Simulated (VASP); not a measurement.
# Mg (P6/mmm) in VASP: single point with PBEsol+D4

Aim: the single point of Mg with PBEsol+D4.

Program: VASP 6.6.1. These are calculated values, not measurements. Logs are shortened: lines on timing, memory, paths and dates and some standing lists are left out, and cuts for length are marked.

### 1 The cell of the first run

It takes space group P6/mmm (No. 191, hexagonal). The conventional cell has a = 3.306 Å, b = 3.306 Å, c = 5.209 Å, α = 90.00°, β = 90.00°, γ = 120.00°. Mg (site symmetry 6/mmm) has 6 Mg at 3.31 Å within 4.3 Å.

### 2 Single point, PBEsol+D4

INCAR reads:

```
ALGO     = Normal         # electronic algorithm
EDIFF    = 1E-6           # SCF threshold, eV
ENCUT    = 600            # plane-wave cutoff, eV
GGA      = PS             # functional
GGA_COMPAT= False        
ISIF     = 2              # what is computed and relaxed
ISMEAR   = -1             # smearing method
IVDW     = 13             # dispersion correction
LASPH    = True           # aspherical terms in the spheres
LCHARG   = False          # write CHGCAR
LREAL    = False          # projectors in reciprocal space
LWAVE    = False          # write WAVECAR
NBANDS   = 7              # bands
NELM     = 120            # most SCF steps
PREC     = Accurate       # precision mode
SIGMA    = 0.1            # smearing width, eV
```

KPOINTS reads:

```
k-points
0
Gamma
  6 6 4
```

POSCAR reads:

```
Mg
1.0
    3.3057010000      0.0000000000      0.0000000000
   -1.6528510000      2.8628210000      0.0000000000
    0.0000000000      0.0000000000      5.2091000000
Mg
1
Direct
    0.3333333333      0.6666666667      0.4967400000
```

Potentials or basis: VASP PAW PBE potentials, release 64 (Mg).

Started as:

```
> cat potpaw_PBE.64/Mg/POTCAR > POTCAR
> mpirun -np 1 vasp_std > vasp.out
```

OUTCAR:

```text
EDIFF = 1E-6
   ENCUT = 600
   GGA = PS
   ISIF = 2
   ISMEAR = -1
   IVDW = 13
   LASPH = True
   LREAL = False
   NELM = 120
   PREC = Accurate

 ion  position               nearest neighbor table
   1  0.333  0.667  0.497-

  LATTYP: Found a hexagonal cell.
 ALAT       =     3.3057010000
 C/A-ratio  =     1.5757928500

  Lattice vectors:

 A1 = (   3.3057010000,   0.0000000000,   0.0000000000)
 A2 = (  -1.6528510000,   2.8628210000,   0.0000000000)
 A3 = (   0.0000000000,   0.0000000000,   5.2091000000)

Analysis of symmetry for initial positions (statically):
=====================================================================
 Subroutine PRICEL returns:
 Original cell was already a primitive cell.

 Routine SETGRP: Setting up the symmetry group for a
 hexagonal supercell.

 Subroutine GETGRP returns: Found 24 space group operations
 (whereof  6 operations were pure point group operations)
 out of a pool of 24 trial point group operations.

The static configuration has the point symmetry C_3v.
 The point group associated with its full space group is D_6h.

Analysis of symmetry for dynamics (positions and initial velocities):
=====================================================================
 Subroutine PRICEL returns:
 Original cell was already a primitive cell.

 Routine SETGRP: Setting up the symmetry group for a
 hexagonal supercell.

 Subroutine GETGRP returns: Found 24 space group operations
 (whereof  6 operations were pure point group operations)
 out of a pool of 24 trial point group operations.

The dynamic configuration has the point symmetry C_3v.
 The point group associated with its full space group is D_6h.

 Subroutine INISYM returns: Found 24 space group operations
 (whereof  6 operations are pure point group operations),
 and found     1 'primitive' translations

----------------------------------------------------------------------------------------

                                     Primitive cell

  volume of cell :      49.2970

  direct lattice vectors                    reciprocal lattice vectors
     3.305701000  0.000000000  0.000000000     0.302507698  0.174652956  0.000000000
    -1.652851000  2.862821000  0.000000000     0.000000000  0.349305807  0.000000000
     0.000000000  0.000000000  5.209100000     0.000000000  0.000000000  0.191971742

  length of vectors
     3.305701000  3.305701212  5.209100000     0.349305830  0.349305807  0.191971742

  position of ions in fractional coordinates (direct lattice)
     0.333333333  0.666666667  0.496740000

  ion indices of the primitive-cell ions
   primitive index   ion index
                 1           1

----------------------------------------------------------------------------------------

 KPOINTS: k-points

Automatic generation of k-mesh.
 Grid dimensions read from file:
 generate k-points for:    6    6    4

 Generating k-lattice:

  Cartesian coordinates                     Fractional coordinates (reciprocal lattice)
     0.050417950  0.029108826  0.000000000     0.166666667  0.000000000  0.000000000
     0.000000000  0.058217635  0.000000000     0.000000000  0.166666667  0.000000000
     0.000000000  0.000000000  0.047992935     0.000000000  0.000000000  0.250000000

  Length of vectors
     0.058217638  0.058217635  0.047992935

  Shift w.r.t. Gamma in fractional coordinates (k-lattice)
     0.000000000  0.000000000  0.000000000

 Subroutine IBZKPT returns following result:
 ===========================================

 Found     21 irreducible k-points:

 Following reciprocal coordinates:
            Coordinates               Weight
  0.000000  0.000000  0.000000      1.000000
  0.166667  0.000000  0.000000      6.000000
  0.333333  0.000000  0.000000      6.000000
  0.500000  0.000000  0.000000      3.000000
  0.166667  0.166667  0.000000      6.000000
  0.333333  0.166667  0.000000     12.000000
[... 13 lines left out ...]
  0.333333  0.166667  0.500000     12.000000
  0.333333  0.333333  0.500000      2.000000
   k-points           NKPTS =     21   k-points in BZ     NKDIM =     21   number of bands    NBANDS=      7
   number of dos      NEDOS =    301   number of ions     NIONS =      1
   total plane-waves  NPLWV =  32928
   dimension x,y,z NGX =    28 NGY =   28 NGZ =   42
   dimension x,y,z NGXF=    56 NGYF=   56 NGZF=   84
   ions per type =               1
   NGX,Y,Z   is equivalent  to a cutoff of  14.08, 14.08, 13.40 a.u.
   NGXF,Y,Z  is equivalent  to a cutoff of  28.16, 28.16, 26.81 a.u.
 SYSTEM =  unknown system
   PREC   = accura    normal or accurate (medium, high low for compatibility)
   ISTART =      0    job   : 0-new  1-cont  2-samecut
   ICHARG =      2    charge: 1-file 2-atom 10-const
   ISPIN  =      1    spin polarized calculation?
   LNONCOLLINEAR =      F non collinear calculations
   LSORBIT =      F    spin-orbit coupling
   LASPH  =      T    aspherical Exc in radial PAW
   ENCUT  =  600.0 eV  44.10 Ry    6.64 a.u.   6.60  6.60 10.40*2*pi/ulx,y,z
   NELM   =    120;   NELMIN=  2; NELMDL= -5     # of ELM steps
   EDIFF  = 0.1E-05   stopping-criterion for ELM
   LREAL  =      F    real-space projection
   EDIFFG = 0.1E-04   stopping-criterion for IOM
   NSW    =      0    number of steps for IOM
   IBRION =     -1    ionic relax: 0-MD 1-quasi-New 2-CG
   NFREE  =      0    steps in history (QN), initial steepest desc. (CG)
   ISIF   =      2    stress and relaxation
   ISYM   =      2    0-nonsym 1-usesym 2-fastsym
   POTIM  = 0.5000    time-step for ionic-motion
   TEBEG  =    0.0;   TEEND  =   0.0 temperature during run
   PSTRESS=    0.0 pullay stress
   NELECT =       2.0000    total number of electrons
   NUPDOWN=      -1.0000    fix difference up-down
   EMIN   =  10.00;   EMAX   =-10.00  energy-range for DOS
   EFERMI =   0.00;   METHOD = LEGACY
   ISMEAR =    -1;   SIGMA  =   0.10  broadening in eV -4-tet -1-fermi 0-gaus
   EFERMI_NEDOS =   21; number of points for ismear=-14 and -15
   IALGO  =     38    algorithm
   IMIX   =      4    mixing-type and parameters
     AMIX     =   0.40;   BMIX     =  1.00
     AMIX_MAG =   1.60;   BMIX_MAG =  1.00
  volume/ion in A,a.u.               =      49.30       332.67
  Fermi-wavevector in a.u.,A,eV,Ry     =   0.562529  1.063025  4.305408  0.316439
  Thomas-Fermi vector in A             =   1.599286
   LORBIT       =      0    0 simple, 1 ext, 2 COOP (PROOUT), +10 PAW based schemes
   GGA     = PS    functional components
   LHFCALC =     F    Hartree Fock is set to
   AEXX    =    0.0000 exact exchange contribution
   IVDW    =    13    specifies the selected vdW correction
   LEPSILON=     F    determine dielectric tensor
   LRPA    =     F    only Hartree local field effects (RPA)
 non-spin polarized calculation
  energy-cutoff  :      600.00
  volume of cell :       49.30
 maximum number of plane-waves:      1677
 NGX is ok and might be reduce to    28
   NGX = 13   NGY = 13   NGZ = 21

 number of electron       2.0000000 magnetization

 Free energy of the ion-electron system (eV)
  ---------------------------------------------------
  ext. energy  EPLUGINS =         0.00000000
  ---------------------------------------------------
  free energy    TOTEN  =        -1.06803748 eV

  energy without entropy =       -1.05047616  energy(sigma->0) =       -1.05925682

 E-fermi :  -0.4450     XC(G=0):  -6.0700

 val. band max:       -0.5993413648   @ k =   0.5000   0.0000   0.2500
 cond. band min:      -0.4436247121   @ k =   0.5000   0.0000   0.5000
 fundamental gap:      0.1557166527
 Fermi energy:        -0.4449786065

 k-point     1 :       0.0000    0.0000    0.0000
  band No.  band energies     occupation
      1      -5.0598      2.00000
      2       0.7711      0.00001
      3       2.3532      0.00000
      4      11.4398      0.00000
      5      11.4398      0.00000
      6      11.8185      0.00000
      7      11.8185      0.00000

 k-point     2 :       0.1667    0.0000    0.0000
  band No.  band energies     occupation
      1      -4.5501      2.00000
      2       1.2498      0.00000
      3       2.8404      0.00000
      4       7.1459      0.00000
      5       9.4560      0.00000
      6      10.5295      0.00000
      7      12.6425      0.00000

 k-point     3 :       0.3333    0.0000    0.0000
  band No.  band energies     occupation
      1      -3.0367      2.00000
      2       2.6831      0.00000
      3       2.7754      0.00000
      4       4.4717      0.00000
      5       8.1651      0.00000
      6       8.4615      0.00000
      7       8.9197      0.00000

 k-point     4 :       0.5000    0.0000    0.0000
  band No.  band energies     occupation
      1      -0.7319      1.89257
      2      -0.3719      0.65017
      3       4.7917      0.00000
      4       5.4091      0.00000
      5       6.5738      0.00000
      6       6.9392      0.00000
      7       7.7356      0.00000

 k-point     5 :       0.1667    0.1667    0.0000
  band No.  band energies     occupation
      1      -3.5385      2.00000
      2       2.2061      0.00000
      3       3.7190      0.00000
      4       4.9719      0.00000
      5       5.8099      0.00000
      6      10.4258      0.00000
      7      11.3827      0.00000
[... 131 lines left out ...]
 k-point    19 :       0.1667    0.1667    0.5000
  band No.  band energies     occupation
      1      -3.1698      2.00000
      2       0.0317      0.01687
      3       5.2173      0.00000
      4       5.8376      0.00000
      5       8.5880      0.00000
      6       9.3385      0.00000
      7       9.5341      0.00000

 k-point    20 :       0.3333    0.1667    0.5000
  band No.  band energies     occupation
      1      -1.1938      1.99888
      2       1.7554      0.00000
      3       1.9918      0.00000
      4       4.6890      0.00000
      5       5.0003      0.00000
      6       8.0232      0.00000
      7      11.4107      0.00000

 k-point    21 :       0.3333    0.3333    0.5000
  band No.  band energies     occupation
      1       0.9678      0.00000
      2       0.9678      0.00000
      3       1.9639      0.00000
      4       3.9359      0.00000
      5       4.8004      0.00000
      6       4.8004      0.00000
      7      13.6196      0.00000

------------------------ aborting loop because EDIFF is reached ----------------------------------------

  DFT-D4 for vdW energy calculation

  Edisp (eV):   -0.04191

  FORCE on cell =-STRESS in cart. coord.  units (eV):
  Direction    XX          YY          ZZ          XY          YZ          ZX
  --------------------------------------------------------------------------------------
  -------------------------------------------------------------------------------------
  Total      -1.13476    -1.13476    -0.49126     0.00000    -0.00000    -0.00000
  in kB     -36.88040   -36.88040   -15.96623     0.00001    -0.00000    -0.00000
  external pressure =      -29.91 kB  Pullay stress =        0.00 kB

 VOLUME and BASIS-vectors are now :
 -----------------------------------------------------------------------------
  energy-cutoff  :      600.00
  volume of cell :       49.30
      direct lattice vectors                 reciprocal lattice vectors
     3.305701000  0.000000000  0.000000000     0.302507698  0.174652956  0.000000000
    -1.652851000  2.862821000  0.000000000     0.000000000  0.349305807  0.000000000
     0.000000000  0.000000000  5.209100000     0.000000000  0.000000000  0.191971742

 POSITION                                       TOTAL-FORCE (eV/Angst)
 -----------------------------------------------------------------------------------
     -0.00000      1.90855      2.58757         0.000000      0.000000      0.000000
 -----------------------------------------------------------------------------------
    total drift:                                0.000000     -0.000000      0.000000

  FREE ENERGIE OF THE ION-ELECTRON SYSTEM (eV)
  ---------------------------------------------------
  free  energy   TOTEN  =        -1.1099476687 eV

  energy  without entropy=       -1.0923863509  energy(sigma->0) =       -1.10116701
```

It took 17 s on 1 thread of AMD EPYC 7R13, shared host; peak memory 0.14 GiB.

What came out:

```yaml
Free_energy: -1.1099 eV
Pressure: -3.0 GPa
Band_gap_on_the_k_mesh: zero (band 1 reaches 0.97 eV, above the bottom of band 2 at -1.45 eV)
Dispersion_energy_per_atom: -0.042 eV
```

Caveat: the k points lie up to 0.37 Å⁻¹ apart; the PAW data sets were made with another functional, which shifts forces and pressure a little; pairwise dispersion overbinds metals, which lowers pressure and volume.
